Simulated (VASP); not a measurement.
## MgS: single point with PBEsol

MgS:

```
CELL_PARAMETERS angstrom
3.86787 0.00000 0.00000
0.00000 5.47000 0.00000
0.00000 0.00000 4.10201
ATOMIC_POSITIONS crystal
Mg 0.00000 0.00000 0.00000
Mg 0.50000 0.50000 0.50000
S 0.50000 0.25000 0.00000
S 0.00000 0.75000 0.50000
```

```yaml
Program: VASP 6.6.1
Task: single point
Functional: PBEsol
Potentials_or_basis: VASP PAW PBE potentials, release 64 (Mg, S)
Cutoff: 600 eV
k_mesh: 6 × 4 × 4
Occupations: gaussian, width 0.1 eV
Spin: no spin polarisation
```

```yaml
Pressure: 2.6 GPa
Largest_force: 0.447 eV/Å
Band_gap_on_the_k_mesh: 3.41 eV
```

Forces on the atoms (eV/Å):
```
Mg   0.000 -0.447  0.000
Mg   0.000 -0.447  0.000
S    0.000  0.447  0.000
S    0.000  0.447  0.000
```

Stress tensor (GPa, compression positive):
```
 5.97  0.00  0.00
 0.00  2.83  0.00
 0.00  0.00 -0.96
```

Levels at points of the mesh, in eV from the valence-band top:
| k point | band 5 | band 6 | band 7 | band 8 | band 9 | band 10 | band 11 | band 12 |
| --- | --- | --- | --- | --- | --- | --- | --- | --- |
| (0.00, 0.00, 0.00) | -1.06 | -0.18 | -0.03 | 0.00 | 3.41 | 3.51 | 5.45 | 7.51 |
| (0.50, 0.00, 0.00) | -1.46 | -1.46 | -0.60 | -0.60 | 6.05 | 6.05 | 6.68 | 6.68 |
| (0.00, 0.50, 0.00) | -0.90 | -0.90 | -0.58 | -0.58 | 5.07 | 5.07 | 6.44 | 6.44 |
| (0.50, 0.50, 0.00) | -0.57 | -0.57 | -0.40 | -0.40 | 4.92 | 4.92 | 7.05 | 7.05 |
| (0.00, 0.00, 0.50) | -1.57 | -1.57 | -0.41 | -0.41 | 6.29 | 6.29 | 6.89 | 6.89 |
| (0.50, 0.00, 0.50) | -1.13 | -1.13 | -1.11 | -1.11 | 3.62 | 3.62 | 5.60 | 5.60 |
| (0.00, 0.50, 0.50) | -0.38 | -0.38 | -0.29 | -0.29 | 5.21 | 5.21 | 7.60 | 7.60 |
| (0.50, 0.50, 0.50) | -2.03 | -2.03 | -1.51 | -1.51 | 5.47 | 5.47 | 8.09 | 8.09 |

It took 31 s on 1 thread of Intel Xeon 8481C, on a shared host, peak memory 0.25 GiB.

Caveat: the stress differs along the axes, from -1 to 6 GPa; the PAW data sets were made with another functional, which shifts forces and pressure a little. A k mesh can miss the band edges.
